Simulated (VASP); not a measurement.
# LiNbO3 (R3) in VASP: a series of runs

Runs on LiNbO3. Level: PBE. Tasks: single point.

Everything below comes from runs of VASP 6.6.1. Logs are shortened: lines on timing, memory, paths and dates and some standing lists are left out, and cuts for length are marked.

## Step 1: The cell of the first run

Symmetry: R3, No. 146, trigonal system. Conventional cell: a = 5.190 Å, b = 5.190 Å, c = 27.583 Å, α = 90.00°, β = 90.00°, γ = 120.00°. Li (site symmetry 3) has 6 O at 2.08 to 2.27 Å within 2.8 Å. Li (site symmetry 3) has 6 O at 2.08 to 2.27 Å within 2.8 Å. Li (site symmetry 3) has 6 O at 2.08 to 2.27 Å within 2.8 Å. Within 2.8 Å of Li (site symmetry 3) lie 6 O at 2.08 to 2.16 Å. Within 2.5 Å of Nb (site symmetry 3) lie 6 O at 1.88 to 2.16 Å. Nb (site symmetry 3) has 6 O at 1.88 to 2.16 Å within 2.5 Å. Nb (site symmetry 3) has 6 O at 1.82 to 2.16 Å within 2.4 Å. Within 2.5 Å of Nb (site symmetry 3) lie 6 O at 1.88 to 2.16 Å.

## Step 2: Single point, PBE (the distance across one plane changed)

The input, INCAR:

```
PREC = Accurate ; ENCUT = 520
EDIFF = 1E-6 ; ISMEAR = 0
SIGMA = 0.05 ; LREAL = Auto
LASPH = True ; NELM = 80
ALGO = Normal ; ISIF = 2
LWAVE = False ; LCHARG = False
GGA = PE ; NBANDS = 84
ISYM = 0
```

The input, KPOINTS:

```
Automatic mesh
0
Gamma
  5 5 3
```

The input, POSCAR:

```
LiNbO3
1.0
   -5.1896854048      0.0000000000      0.0000000000
   -2.5948427024     -4.4943993982      0.0000000000
   -2.5948427024     -1.4981331327      9.1943622691
Li Nb O
4 4 12
Direct
    0.3557880892      0.3557880892      0.6349357323
    0.8585071468      0.8585071468      0.1267785597
    0.1071476180      0.1071476180      0.3808571460
    0.6044285605      0.6044285605      0.8890143186
    0.4986860828      0.4986860828      0.2062417516
    0.9959670253      0.9959670253      0.7143989242
    0.2446074965      0.2446074965      0.9684775105
    0.7473265540      0.7473265540      0.4603203379
    0.2588213324      0.6219208102      0.8101144916
    0.7615403900      0.1246398678      0.3019573190
    0.0114433657      0.2588213324      0.8101144916
    0.5141624233      0.7615403900      0.3019573190
    0.6219208102      0.0114433657      0.8101144916
    0.1246398678      0.5141624233      0.3019573190
    0.5128999187      0.2655219520      0.0478787327
    0.0101808612      0.7628028945      0.5560359053
    0.2655219520      0.8759993965      0.0478787327
    0.7628028945      0.3732803390      0.5560359053
    0.8759993965      0.5128999187      0.0478787327
    0.3732803390      0.0101808612      0.5560359053
```

Potentials or basis: VASP PAW PBE potentials, release 64 (Li_sv, Nb_sv, O).

Command:

```console
> cat potpaw_PBE.64/Li_sv/POTCAR potpaw_PBE.64/Nb_sv/POTCAR potpaw_PBE.64/O/POTCAR > POTCAR
> mpirun -np 1 vasp_std > vasp.out
```

OUTCAR:

```text
PREC = Accurate
   ENCUT = 520
   EDIFF = 1E-6
   ISMEAR = 0
   LREAL = Auto
   LASPH = True
   NELM = 80
   ISIF = 2
   GGA = PE
   ISYM = 0

 ion  position               nearest neighbor table
   1  0.356  0.356  0.635-  20 2.08  16 2.08  18 2.08   9 2.27  11 2.27  13 2.27
   2  0.859  0.859  0.127-  17 2.08  15 2.08  19 2.08  10 2.27  12 2.27  14 2.27
   3  0.107  0.107  0.381-  10 2.08  12 2.08  14 2.08  18 2.27  20 2.27  16 2.27
   4  0.604  0.604  0.889-  13 2.08  11 2.08   9 2.08  19 2.16  17 2.16  15 2.16
   5  0.499  0.499  0.206-  14 1.88  10 1.88  12 1.88  19 2.16  17 2.16  15 2.16
   6  0.996  0.996  0.714-  11 1.88   9 1.88  13 1.88  20 2.16  18 2.16  16 2.16
   7  0.245  0.245  0.968-  15 1.82  19 1.82  17 1.82   9 2.16  13 2.16  11 2.16
   8  0.747  0.747  0.460-  18 1.88  20 1.88  16 1.88  12 2.16  14 2.16  10 2.16
   9  0.259  0.622  0.810-   6 1.88   4 2.08   7 2.16   1 2.27
  10  0.762  0.125  0.302-   5 1.88   3 2.08   8 2.16   2 2.27
  11  0.011  0.259  0.810-   6 1.88   4 2.08   7 2.16   1 2.27
  12  0.514  0.762  0.302-   5 1.88   3 2.08   8 2.16   2 2.27
  13  0.622  0.011  0.810-   6 1.88   4 2.08   7 2.16   1 2.27
  14  0.125  0.514  0.302-   5 1.88   3 2.08   8 2.16   2 2.27
  15  0.513  0.266  0.048-   7 1.82   2 2.08   5 2.16   4 2.16
  16  0.010  0.763  0.556-   8 1.88   1 2.08   6 2.16   3 2.27
  17  0.266  0.876  0.048-   7 1.82   2 2.08   5 2.16   4 2.16
  18  0.763  0.373  0.556-   8 1.88   1 2.08   6 2.16   3 2.27
  19  0.876  0.513  0.048-   7 1.82   2 2.08   5 2.16   4 2.16
  20  0.373  0.010  0.556-   8 1.88   1 2.08   6 2.16   3 2.27

IMPORTANT INFORMATION: All symmetrisations will be switched off!
NOSYMM: (Re-)initialisation of all symmetry stuff for point group C_1.

----------------------------------------------------------------------------------------

                                     Primitive cell

  volume of cell :     214.4541

  direct lattice vectors                    reciprocal lattice vectors
    -5.189685405  0.000000000  0.000000000    -0.192689907  0.111249570 -0.036254100
    -2.594842702 -4.494399398  0.000000000     0.000000000 -0.222499140 -0.036254100
    -2.594842702 -1.498133133  9.194362269     0.000000000  0.000000000  0.108762301

  length of vectors
     5.189685405  5.189685405  9.670258997     0.225433420  0.225433420  0.108762301

  position of ions in fractional coordinates (direct lattice)
     0.355788089  0.355788089  0.634935732
     0.858507147  0.858507147  0.126778560
     0.107147618  0.107147618  0.380857146
     0.604428560  0.604428560  0.889014319
     0.498686083  0.498686083  0.206241752
     0.995967025  0.995967025  0.714398924
[... 12 lines left out ...]
     0.875999396  0.512899919  0.047878733
     0.373280339  0.010180861  0.556035905

  ion indices of the primitive-cell ions
   primitive index   ion index
                 1           1
                 2           2
                 3           3
                 4           4
                 5           5
                 6           6
[... 12 lines left out ...]
                19          19
                20          20

----------------------------------------------------------------------------------------

 KPOINTS: Automatic mesh

Automatic generation of k-mesh.
 Grid dimensions read from file:
 generate k-points for:    5    5    3

 Generating k-lattice:

  Cartesian coordinates                     Fractional coordinates (reciprocal lattice)
    -0.038537981  0.022249914 -0.007250820     0.200000000  0.000000000  0.000000000
     0.000000000 -0.044499828 -0.007250820     0.000000000  0.200000000  0.000000000
     0.000000000  0.000000000  0.036254100     0.000000000  0.000000000  0.333333333

  Length of vectors
     0.045086684  0.045086684  0.036254100

  Shift w.r.t. Gamma in fractional coordinates (k-lattice)
     0.000000000  0.000000000  0.000000000

 -----------------------------------------------------------------------------
|                                                                             |
|           W    W    AA    RRRRR   N    N  II  N    N   GGGG   !!!           |
|           W    W   A  A   R    R  NN   N  II  NN   N  G    G  !!!           |
|           W    W  A    A  R    R  N N  N  II  N N  N  G       !!!           |
|           W WW W  AAAAAA  RRRRR   N  N N  II  N  N N  G  GGG   !            |
|           WW  WW  A    A  R   R   N   NN  II  N   NN  G    G                |
|           W    W  A    A  R    R  N    N  II  N    N   GGGG   !!!           |
|                                                                             |
|     Your reciprocal lattice and k-lattice belong to different lattice       |
|     classes:                                                                |
|                                                                             |
|        The reciprocal lattice is rhombohedral (trigonal),                   |
|        whereas your k-lattice is base-centered monoclinic.                  |
|                                                                             |
|     Results are often still useful ...                                      |
|                                                                             |
 -----------------------------------------------------------------------------

 WARNING: IBZKPT: internal override: KBLOWUP is changed to .FALSE.
      ... skipping the blow-up phase ...

 Subroutine IBZKPT returns following result:
 ===========================================

 Found     38 irreducible k-points:

 Following reciprocal coordinates:
            Coordinates               Weight
  0.000000  0.000000  0.000000      1.000000
  0.200000  0.000000  0.000000      2.000000
  0.400000  0.000000 -0.000000      2.000000
  0.000000  0.200000  0.000000      2.000000
  0.200000  0.200000  0.000000      2.000000
  0.400000  0.200000 -0.000000      2.000000
[... 16 lines left out ...]
 -0.200000  0.200000  0.333333      2.000000
  0.000000  0.400000  0.333333      2.000000
 [... further k-points ...]
   k-points           NKPTS =     38   k-points in BZ     NKDIM =     38   number of bands    NBANDS=     84
   number of dos      NEDOS =    301   number of ions     NIONS =     20
   total plane-waves  NPLWV = 115200
   dimension x,y,z NGX =    40 NGY =   40 NGZ =   72
   dimension x,y,z NGXF=    80 NGYF=   80 NGZF=  144
   ions per type =               4   4  12
   NGX,Y,Z   is equivalent  to a cutoff of  12.81, 12.81, 12.38 a.u.
   NGXF,Y,Z  is equivalent  to a cutoff of  25.63, 25.63, 24.76 a.u.
 SYSTEM =  unknown system
   PREC   = accura    normal or accurate (medium, high low for compatibility)
   ISTART =      0    job   : 0-new  1-cont  2-samecut
   ICHARG =      2    charge: 1-file 2-atom 10-const
   ISPIN  =      1    spin polarized calculation?
   LNONCOLLINEAR =      F non collinear calculations
   LSORBIT =      F    spin-orbit coupling
   LASPH  =      T    aspherical Exc in radial PAW
   ENCUT  =  520.0 eV  38.22 Ry    6.18 a.u.   9.65  9.65 17.98*2*pi/ulx,y,z
   NELM   =     80;   NELMIN=  2; NELMDL= -5     # of ELM steps
   EDIFF  = 0.1E-05   stopping-criterion for ELM
   LREAL  =      T    real-space projection
   EDIFFG = 0.1E-04   stopping-criterion for IOM
   NSW    =      0    number of steps for IOM
   IBRION =     -1    ionic relax: 0-MD 1-quasi-New 2-CG
   NFREE  =      0    steps in history (QN), initial steepest desc. (CG)
   ISIF   =      2    stress and relaxation
   ISYM   =      0    0-nonsym 1-usesym 2-fastsym
   POTIM  = 0.5000    time-step for ionic-motion
   TEBEG  =    0.0;   TEEND  =   0.0 temperature during run
   PSTRESS=    0.0 pullay stress
   NELECT =     136.0000    total number of electrons
   NUPDOWN=      -1.0000    fix difference up-down
   EMIN   =  10.00;   EMAX   =-10.00  energy-range for DOS
   EFERMI =   0.00;   METHOD = LEGACY
   ISMEAR =     0;   SIGMA  =   0.05  broadening in eV -4-tet -1-fermi 0-gaus
   EFERMI_NEDOS =   21; number of points for ismear=-14 and -15
   IALGO  =     38    algorithm
   IMIX   =      4    mixing-type and parameters
     AMIX     =   0.40;   BMIX     =  1.00
     AMIX_MAG =   1.60;   BMIX_MAG =  1.00
  volume/ion in A,a.u.               =      10.72        72.36
  Fermi-wavevector in a.u.,A,eV,Ry     =   1.406511  2.657920 26.916028  1.978272
  Thomas-Fermi vector in A             =   2.528864
   LORBIT       =      0    0 simple, 1 ext, 2 COOP (PROOUT), +10 PAW based schemes
   GGA     = PE    functional components
   LHFCALC =     F    Hartree Fock is set to
   AEXX    =    0.0000 exact exchange contribution
   IVDW    =     0    specifies the selected vdW correction
   LEPSILON=     F    determine dielectric tensor
   LRPA    =     F    only Hartree local field effects (RPA)
 non-spin polarized calculation
 Gauss-broadening in eV      SIGMA  =   0.05
  energy-cutoff  :      520.00
  volume of cell :      214.45
 maximum number of plane-waves:      5807
   NGX = 19   NGY = 19   NGZ = 35

 number of electron     136.0000019 magnetization

 Free energy of the ion-electron system (eV)
  ---------------------------------------------------
  ext. energy  EPLUGINS =         0.00000000
  ---------------------------------------------------
  free energy    TOTEN  =      -159.74733731 eV

  energy without entropy =     -159.74733731  energy(sigma->0) =     -159.74733731

 E-fermi :   3.8220     XC(G=0): -10.7481

 val. band max:        3.5813459602   @ k =   0.0000   0.0000   0.3333
 cond. band min:       7.0860068323   @ k =  -0.4000   0.4000   0.0000
 fundamental gap:      3.5046608721
 Fermi energy:         3.8219569684

 k-point     1 :       0.0000    0.0000    0.0000
  band No.  band energies     occupation
      1     -50.9023      2.00000
      2     -50.7149      2.00000
      3     -50.5250      2.00000
      4     -50.4794      2.00000
      5     -39.4208      2.00000
      6     -39.2662      2.00000
[... 72 lines left out ...]
     79       8.7820      0.00000
[... 1908 lines left out ...]
     79       8.7951      0.00000
     80       8.9114      0.00000

 [... further k-points ...]

 [bands above 80 left out]

------------------------ aborting loop because EDIFF is reached ----------------------------------------

  FORCE on cell =-STRESS in cart. coord.  units (eV):
  Direction    XX          YY          ZZ          XY          YZ          ZX
  --------------------------------------------------------------------------------------
  -------------------------------------------------------------------------------------
  Total        4.4074571      4.4041576      5.7677688      0.0045947     -0.0027010     -0.0005497
  in kB       32.9279252     32.9032753     43.0907567      0.0343266     -0.0201790     -0.0041069
  external PRESSURE =      36.3073190 kB  Pullay stress =       0.0000000 kB

 VOLUME and BASIS-vectors are now :
 -----------------------------------------------------------------------------
  energy-cutoff  :      520.00
  volume of cell :      214.45
      direct lattice vectors                 reciprocal lattice vectors
    -5.189685405  0.000000000  0.000000000    -0.192689907  0.111249570 -0.036254100
    -2.594842702 -4.494399398  0.000000000     0.000000000 -0.222499140 -0.036254100
    -2.594842702 -1.498133133  9.194362269     0.000000000  0.000000000  0.108762301

 POSITION                                       TOTAL-FORCE (eV/Angst)
 -----------------------------------------------------------------------------------
     -4.41720     -2.55027      5.83783        -0.001352     -0.000842      0.084216
     -7.01204     -4.04841      1.16565        -0.001077     -0.000150      0.026199
     -1.82236     -1.05214      3.50174        -0.001336     -0.000630      0.138227
     -7.01204     -4.04841      8.17392        -0.002159     -0.000965     -0.361084
     -4.41720     -2.55027      1.89626         0.000831      0.001417      0.575590
     -9.60689     -5.54654      6.56844        -0.000880      0.000123      0.362396
[... 12 lines left out ...]
     -6.00129     -2.37691      0.44021         1.070989     -1.390806      1.358279
     -3.40645     -0.87877      5.11240        -0.100848      0.079994     -0.192677
 -----------------------------------------------------------------------------------
    total drift:                               -0.004137     -0.005907     -0.000349

  FREE ENERGIE OF THE ION-ELECTRON SYSTEM (eV)
  ---------------------------------------------------
  free  energy   TOTEN  =      -159.7473373105 eV

  energy  without entropy=     -159.7473373105  energy(sigma->0) =     -159.74733731
```

Run time: 17 min. Hardware: 1 thread of AMD EPYC 9R45 (Zen 5), shared host; peak memory 0.55 GiB.

What came out:

```
Free energy            : -159.7473 eV
Largest force          : 3.162 eV/Å
Band gap on the k mesh : 3.50 eV
```

Forces on the atoms (eV/Å):
```
Li  -0.001 -0.001  0.084
Li  -0.001  0.000  0.026
Li  -0.001 -0.001  0.138
Li  -0.002 -0.001 -0.361
Nb   0.001  0.001  0.576
Nb  -0.001  0.000  0.362
Nb   0.001  0.000 -3.162
Nb   0.000  0.000  0.481
O    0.045 -0.208 -0.388
O   -0.005 -0.101 -0.160
O    0.161  0.144 -0.390
O    0.092  0.047 -0.156
O   -0.205  0.067 -0.387
O   -0.089  0.053 -0.158
O   -1.739 -0.235  1.356
O    0.121  0.050 -0.194
O    0.669  1.623  1.359
O   -0.016 -0.129 -0.192
O    1.071 -1.391  1.358
O   -0.101  0.080 -0.193
```

Levels at points of the mesh, in eV from the valence-band top:
| k point | band 64 | band 65 | band 66 | band 67 | band 68 | band 69 | band 70 | band 71 | band 72 | band 73 |
| --- | --- | --- | --- | --- | --- | --- | --- | --- | --- | --- |
| (0.00, 0.00, 0.00) | -0.45 | -0.37 | -0.37 | -0.03 | -0.03 | 3.61 | 3.61 | 4.01 | 4.46 | 4.62 |

Caveat: the cell differs from its parent crystal (the distance across one plane changed); the cutoff is under 1.25 times the usual one of these potentials, so pressure, stress and relaxed cells hold a basis-set (Pulay) error; forces of over 1 eV/Å act on the atoms, so gaps and moduli don't describe the material at rest. A k mesh can miss the band edges.

(Part 1 of 2 ends here.)
